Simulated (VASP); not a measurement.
# Cs2KMoP6 (Fm-3m) in VASP: single point with PBE+U

Aim: the single point of Cs2KMoP6 with PBE+U.

All numbers are computed with VASP 6.6.1; they aren't measurements. Logs are shortened: lines on timing, memory, paths and dates and some standing lists are left out, and cuts for length are marked.

**1. The cell of the first run**

It takes space group Fm-3m (No. 225, cubic). Conventional cell: a = 9.506 Å, b = 9.506 Å, c = 9.506 Å, α = 90.00°, β = 90.00°, γ = 90.00°. Mo (site symmetry m-3m) has 6 P at 2.16 Å within 2.9 Å. Within 3.4 Å of K (site symmetry m-3m) lie 6 P at 2.60 Å. Within 4.4 Å of Cs (site symmetry -43m) lie 12 P at 3.37 Å and 4 Mo at 4.12 Å and 4 K at 4.12 Å. Within 2.9 Å of P (site symmetry 4mm) lie 1 Mo at 2.16 Å and 1 K at 2.60 Å.

**2. Single point, PBE+U**

INCAR

```
PREC     = Accurate       # precision mode
ENCUT    = 500            # plane-wave cutoff, eV
EDIFF    = 1E-6           # SCF threshold, eV
ISMEAR   = -1             # smearing method
SIGMA    = 0.1            # smearing width, eV
LREAL    = F              # projectors in reciprocal space
LASPH    = T              # aspherical terms in the spheres
NELM     = 200            # most SCF steps
ALGO     = Normal         # electronic algorithm
ISIF     = 2              # what is computed and relaxed
LWAVE    = F              # write WAVECAR
LCHARG   = T              # write CHGCAR
LMAXMIX  = 4              # l up to which the mixer works
LDAU     = T              # DFT+U
LDAUTYPE = 2            
LDAUL    = 2 -1 -1 -1     # shell
LDAUU    = 8 0 0 0        # U, eV
LDAUJ    = 0 0 0 0      
LDAUPRINT= 1            
GGA      = PE             # functional
LELF     = T              # ELF
LVHAR    = T            
NBANDS   = 46             # bands
GGA_COMPAT= F
```

KPOINTS

```
regular mesh
0
Gamma
  4 4 4
```

POSCAR

```
Cs2KMoP6
1.0
    0.0000000000      4.7531980000      4.7531980000
    4.7531980000      0.0000000000      4.7531980000
    4.7531980000      4.7531980000      0.0000000000
Mo K Cs P
1 1 2 6
Direct
    0.0000000000      0.0000000000      0.0000000000
    0.5000000000      0.5000000000      0.5000000000
    0.2500000000      0.2500000000      0.2500000000
    0.7500000000      0.7500000000      0.7500000000
    0.7730000000      0.2270000000      0.2270000000
    0.2270000000      0.7730000000      0.2270000000
    0.2270000000      0.7730000000      0.7730000000
    0.7730000000      0.2270000000      0.7730000000
    0.2270000000      0.2270000000      0.7730000000
    0.7730000000      0.7730000000      0.2270000000
```

Potentials or basis: VASP PAW PBE potentials, release 64 (Mo_sv, K_sv, Cs_sv, P).

The run is started by

```sh
$ cat potpaw_PBE.64/Mo_sv/POTCAR potpaw_PBE.64/K_sv/POTCAR potpaw_PBE.64/Cs_sv/POTCAR potpaw_PBE.64/P/POTCAR > POTCAR
$ mpirun -np 1 vasp_std > vasp.out
```

OUTCAR:

```text
PREC = Accurate
   ENCUT = 500
   EDIFF = 1E-6
   ISMEAR = -1
   LREAL = F
   LASPH = T
   NELM = 200
   ISIF = 2
   GGA = PE

 ion  position               nearest neighbor table
   1  0.000  0.000  0.000-   5 2.16   6 2.16   7 2.16   8 2.16   9 2.16  10 2.16
   2  0.500  0.500  0.500-   5 2.60   6 2.60   7 2.60   8 2.60   9 2.60  10 2.60
   3  0.250  0.250  0.250-
   4  0.750  0.750  0.750-
   5  0.773  0.227  0.227-   1 2.16   2 2.60
   6  0.227  0.773  0.227-   1 2.16   2 2.60
   7  0.227  0.773  0.773-   1 2.16   2 2.60
   8  0.773  0.227  0.773-   1 2.16   2 2.60
   9  0.227  0.227  0.773-   1 2.16   2 2.60
  10  0.773  0.773  0.227-   1 2.16   2 2.60

  LATTYP: Found a face centered cubic cell.
 ALAT       =     9.5063960000

  Lattice vectors:

 A1 = (   0.0000000000,   4.7531980000,   4.7531980000)
 A2 = (   4.7531980000,   0.0000000000,   4.7531980000)
 A3 = (   4.7531980000,   4.7531980000,   0.0000000000)

Analysis of symmetry for initial positions (statically):
=====================================================================
 Subroutine PRICEL returns:
 Original cell was already a primitive cell.

 Routine SETGRP: Setting up the symmetry group for a
 face centered cubic supercell.

 Subroutine GETGRP returns: Found 48 space group operations
 (whereof 48 operations were pure point group operations)
 out of a pool of 48 trial point group operations.

The static configuration has the point symmetry O_h .

Analysis of symmetry for dynamics (positions and initial velocities):
=====================================================================
 Subroutine PRICEL returns:
 Original cell was already a primitive cell.

 Routine SETGRP: Setting up the symmetry group for a
 face centered cubic supercell.

 Subroutine GETGRP returns: Found 48 space group operations
 (whereof 48 operations were pure point group operations)
 out of a pool of 48 trial point group operations.

The dynamic configuration has the point symmetry O_h .

 Subroutine INISYM returns: Found 48 space group operations
 (whereof 48 operations are pure point group operations),
 and found     1 'primitive' translations

----------------------------------------------------------------------------------------

                                     Primitive cell

  volume of cell :     214.7770

  direct lattice vectors                    reciprocal lattice vectors
     0.000000000  4.753198000  4.753198000    -0.105192336  0.105192336  0.105192336
     4.753198000  0.000000000  4.753198000     0.105192336 -0.105192336  0.105192336
     4.753198000  4.753198000  0.000000000     0.105192336  0.105192336 -0.105192336

  length of vectors
     6.722037076  6.722037076  6.722037076     0.182198470  0.182198470  0.182198470

  position of ions in fractional coordinates (direct lattice)
     0.000000000  0.000000000  0.000000000
     0.500000000  0.500000000  0.500000000
     0.250000000  0.250000000  0.250000000
     0.750000000  0.750000000  0.750000000
     0.773000000  0.227000000  0.227000000
     0.227000000  0.773000000  0.227000000
     0.227000000  0.773000000  0.773000000
     0.773000000  0.227000000  0.773000000
     0.227000000  0.227000000  0.773000000
     0.773000000  0.773000000  0.227000000

  ion indices of the primitive-cell ions
   primitive index   ion index
                 1           1
                 2           2
                 3           3
                 4           4
                 5           5
                 6           6
                 7           7
                 8           8
                 9           9
                10          10
[... 51 lines left out ...]
   LSORBIT =      F    spin-orbit coupling
   LASPH  =      T    aspherical Exc in radial PAW
   ENCUT  =  500.0 eV  36.75 Ry    6.06 a.u.  12.26 12.26 12.26*2*pi/ulx,y,z
   NELM   =    200;   NELMIN=  2; NELMDL= -5     # of ELM steps
   EDIFF  = 0.1E-05   stopping-criterion for ELM
   LREAL  =      F    real-space projection
   EDIFFG = 0.1E-04   stopping-criterion for IOM
   NSW    =      0    number of steps for IOM
   IBRION =     -1    ionic relax: 0-MD 1-quasi-New 2-CG
   NFREE  =      0    steps in history (QN), initial steepest desc. (CG)
   ISIF   =      2    stress and relaxation
   ISYM   =      2    0-nonsym 1-usesym 2-fastsym
   POTIM  = 0.5000    time-step for ionic-motion
   TEBEG  =    0.0;   TEEND  =   0.0 temperature during run
   PSTRESS=    0.0 pullay stress
   NELECT =      71.0000    total number of electrons
   NUPDOWN=      -1.0000    fix difference up-down
   EMIN   =  10.00;   EMAX   =-10.00  energy-range for DOS
   EFERMI =   0.00;   METHOD = LEGACY
   ISMEAR =    -1;   SIGMA  =   0.10  broadening in eV -4-tet -1-fermi 0-gaus
   EFERMI_NEDOS =   21; number of points for ismear=-14 and -15
   IALGO  =     38    algorithm
   IMIX   =      4    mixing-type and parameters
     AMIX     =   0.40;   BMIX     =  1.00
     AMIX_MAG =   1.60;   BMIX_MAG =  1.00
  volume/ion in A,a.u.               =      21.48       144.94
  Fermi-wavevector in a.u.,A,eV,Ry     =   1.131962  2.139097 17.433650  1.281337
  Thomas-Fermi vector in A             =   2.268662
   LORBIT       =      0    0 simple, 1 ext, 2 COOP (PROOUT), +10 PAW based schemes
 LDA+U is selected, type is set to LDAUTYPE =  2
   angular momentum for each species LDAUL =     2   -1   -1   -1
   U (eV)           for each species LDAUU =   8.0  0.0  0.0  0.0
   J (eV)           for each species LDAUJ =   0.0  0.0  0.0  0.0
   GGA     = PE    functional components
   LHFCALC =     F    Hartree Fock is set to
   AEXX    =    0.0000 exact exchange contribution
   IVDW    =     0    specifies the selected vdW correction
   LEPSILON=     F    determine dielectric tensor
   LRPA    =     F    only Hartree local field effects (RPA)
 non-spin polarized calculation
  energy-cutoff  :      500.00
  volume of cell :      214.78
 maximum number of plane-waves:      5577
 NGX is ok and might be reduce to    50

atom =   1  type =  1  l = 2

 onsite density matrix

spin component  1

  0.3173 -0.0000 -0.0000  0.0000 -0.0000
 -0.0000  0.3173 -0.0000 -0.0000  0.0000
 -0.0000 -0.0000  0.6755 -0.0000  0.0000
  0.0000 -0.0000 -0.0000  0.3173 -0.0000
 -0.0000  0.0000  0.0000 -0.0000  0.6755

spin component  2

  0.3173 -0.0000 -0.0000  0.0000 -0.0000
 -0.0000  0.3173 -0.0000 -0.0000  0.0000
 -0.0000 -0.0000  0.6755 -0.0000  0.0000
  0.0000 -0.0000 -0.0000  0.3173 -0.0000
 -0.0000  0.0000  0.0000 -0.0000  0.6755

 occupancies and eigenvectors

  o =  0.3173  v =  0.0000  0.1621 -0.0000  0.9868 -0.0000  0.0000  0.0000  0.0000  0.0000  0.0000      0.0000  0.0000  0.0000  0.0000  0.0000  0.0000  0.0000  0.0000  0.0000  0.0000
  o =  0.3173  v =  0.0000  0.0000  0.0000  0.0000  0.0000  0.0000  0.1621 -0.0000  0.9868 -0.0000      0.0000  0.0000  0.0000  0.0000  0.0000  0.0000  0.0000  0.0000  0.0000  0.0000
  o =  0.3173  v =  0.0000  0.9868 -0.0000 -0.1621 -0.0000  0.0000  0.0000  0.0000  0.0000  0.0000      0.0000  0.0000  0.0000  0.0000  0.0000  0.0000  0.0000  0.0000  0.0000  0.0000
  o =  0.3173  v =  0.0000  0.0000  0.0000  0.0000  0.0000  0.0000  0.9868 -0.0000 -0.1621 -0.0000      0.0000  0.0000  0.0000  0.0000  0.0000  0.0000  0.0000  0.0000  0.0000  0.0000
  o =  0.3173  v =  1.0000  0.0000  0.0000  0.0000  0.0000  0.0000  0.0000  0.0000  0.0000  0.0000      0.0000  0.0000  0.0000  0.0000  0.0000  0.0000  0.0000  0.0000  0.0000  0.0000
  o =  0.3173  v =  0.0000  0.0000  0.0000  0.0000  0.0000  1.0000  0.0000  0.0000  0.0000  0.0000      0.0000  0.0000  0.0000  0.0000  0.0000  0.0000  0.0000  0.0000  0.0000  0.0000
  o =  0.6755  v =  0.0000  0.0000  0.0000  0.0000  0.0000  0.0000 -0.0000  0.0110 -0.0000 -0.9999      0.0000  0.0000  0.0000  0.0000  0.0000  0.0000  0.0000  0.0000  0.0000  0.0000
  o =  0.6755  v =  0.0000 -0.0000  0.0110 -0.0000 -0.9999  0.0000  0.0000  0.0000  0.0000  0.0000      0.0000  0.0000  0.0000  0.0000  0.0000  0.0000  0.0000  0.0000  0.0000  0.0000
  o =  0.6755  v =  0.0000  0.0000  0.0000  0.0000  0.0000  0.0000 -0.0000 -0.9999  0.0000 -0.0110      0.0000  0.0000  0.0000  0.0000  0.0000  0.0000  0.0000  0.0000  0.0000  0.0000
  o =  0.6755  v =  0.0000 -0.0000 -0.9999  0.0000 -0.0110  0.0000  0.0000  0.0000  0.0000  0.0000      0.0000  0.0000  0.0000  0.0000  0.0000  0.0000  0.0000  0.0000  0.0000  0.0000

 number of electron      71.0000001 magnetization

 Free energy of the ion-electron system (eV)
  ---------------------------------------------------
  ext. energy  EPLUGINS =         0.00000000
  ---------------------------------------------------
  free energy    TOTEN  =       -27.59841433 eV

  energy without entropy =      -27.35584258  energy(sigma->0) =      -27.47712846

 E-fermi :   5.3960     XC(G=0): -10.1400

 val. band max:        5.3864622980   @ k =   0.5000   0.2500   0.0000
 cond. band min:       5.4049280671   @ k =   0.5000   0.2500   0.0000
 fundamental gap:      0.0184657691
 Fermi energy:         5.3960309231

 k-point     1 :       0.0000    0.0000    0.0000
  band No.  band energies     occupation
      1     -56.3751      2.00000
      2     -30.7829      2.00000
      3     -30.7829      2.00000
      4     -30.7829      2.00000
      5     -23.8808      2.00000
      6     -15.6560      2.00000
[... 381 lines left out ...]
     45      10.5483      0.00000
     46      11.0098      0.00000

------------------------ aborting loop because EDIFF is reached ----------------------------------------

  FORCE on cell =-STRESS in cart. coord.  units (eV):
  Direction    XX          YY          ZZ          XY          YZ          ZX
  --------------------------------------------------------------------------------------
  -------------------------------------------------------------------------------------
  Total       33.5076600     33.5076600     33.5076600     -0.0000000     -0.0000000      0.0000000
  in kB      249.9579589    249.9579589    249.9579589     -0.0000000     -0.0000000      0.0000000
  external PRESSURE =     249.9579589 kB  Pullay stress =       0.0000000 kB

 VOLUME and BASIS-vectors are now :
 -----------------------------------------------------------------------------
  energy-cutoff  :      500.00
  volume of cell :      214.78
      direct lattice vectors                 reciprocal lattice vectors
     0.000000000  4.753198000  4.753198000    -0.105192336  0.105192336  0.105192336
     4.753198000  0.000000000  4.753198000     0.105192336 -0.105192336  0.105192336
     4.753198000  4.753198000  0.000000000     0.105192336  0.105192336 -0.105192336

 POSITION                                       TOTAL-FORCE (eV/Angst)
 -----------------------------------------------------------------------------------
      0.00000      0.00000      0.00000         0.000000      0.000000     -0.000000
      4.75320      4.75320      4.75320         0.000000      0.000000     -0.000000
      2.37660      2.37660      2.37660         0.000000      0.000000     -0.000000
      7.12980      7.12980      7.12980         0.000000      0.000000     -0.000000
      2.15795      4.75320      4.75320         2.253157      0.000000     -0.000000
      4.75320      2.15795      4.75320         0.000000      2.253157     -0.000000
      7.34844      4.75320      4.75320        -2.253157      0.000000     -0.000000
      4.75320      7.34844      4.75320         0.000000     -2.253157     -0.000000
      4.75320      4.75320      2.15795         0.000000      0.000000      2.253157
      4.75320      4.75320      7.34844         0.000000      0.000000     -2.253157
 -----------------------------------------------------------------------------------
    total drift:                                0.000000     -0.000000     -0.000000

  FREE ENERGIE OF THE ION-ELECTRON SYSTEM (eV)
  ---------------------------------------------------
  free  energy   TOTEN  =       -27.5984143339 eV

  energy  without entropy=      -27.3558425777  energy(sigma->0) =      -27.47712846
```

It took 2.3 min on 1 thread of Intel Xeon 8481C, shared host; peak memory 0.39 GiB.

What came out:

| Quantity | Value |
| --- | --- |
| Free energy | -27.5984 eV |
| Pressure | 25.0 GPa |
| Largest force | 2.253 eV/Å |
| Band gap on the k mesh | zero (an odd number of electrons rules out a gap without spin polarisation) |

Forces on the atoms (eV/Å):
```
Mo   0.000  0.000  0.000
K    0.000  0.000  0.000
Cs   0.000  0.000  0.000
Cs   0.000  0.000  0.000
P    2.253  0.000  0.000
P    0.000  2.253  0.000
P   -2.253  0.000  0.000
P    0.000 -2.253  0.000
P    0.000  0.000  2.253
P    0.000  0.000 -2.253
```

Eigenvalues of the final occupation matrices:
```csv
site,spin,trace,eigenvalues
site 1 d,1,2.30,0.32 0.32 0.32 0.68 0.68
site 1 d,2,2.30,0.32 0.32 0.32 0.68 0.68
```

Caveat: the cell stands under pressure; spin-orbit coupling is left out, which moves the levels of the heavy elements; an odd number of electrons without spin polarisation forces a metal; a magnetic or distorted state may lie lower; U without spin polarisation on a metal has little footing; the U is typed as a test and isn't derived for this compound.
